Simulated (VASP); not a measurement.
Se, 6 atoms in the cell. Symmetry: R-3, No. 148, trigonal system. The conventional cell has a = 11.362 Å, b = 11.362 Å, c = 4.429 Å, α = 90.00°, β = 90.00°, γ = 120.00°. Se (site symmetry 1) has 2 Se at 2.36 Å within 3.1 Å. 

| Quantity | Value |
| --- | --- |
| Program | VASP 6.6.1 |
| Task | relaxation of cell and atoms |
| Functional | RPBE |
| Potentials or basis | VASP PAW PBE potentials, release 64 (Se) |
| Cutoff | 600 eV |
| k mesh | 4 × 4 × 4 |
| Occupations | fermi-dirac, width 0.05 eV |
| Spin | no spin polarisation |
| Dipole correction | no |
| Further INCAR settings | ALGO = Normal; EDIFF = 1e-06; IBRION = 2; EDIFFG = -0.01; NSW = 80; ISIF = 3 |

Potentials or basis: VASP PAW PBE potentials, release 64 (Se).

The run is started by

```bash
$ cat potpaw_PBE.64/Se/POTCAR > POTCAR
$ mpirun -np 1 vasp_std > vasp.out
```

Hardware: 1 thread of Intel(R) Xeon(R) 6975P-C (Granite Rapids), with other jobs on the host.

Problem. How long does it take, and how much memory?

Solution. It took 19 min on 1 thread of Intel(R) Xeon(R) 6975P-C (Granite Rapids), with other jobs on the host, peak memory 0.42 GiB. Counts: scf iterations 314, k points 14, ion steps 38.
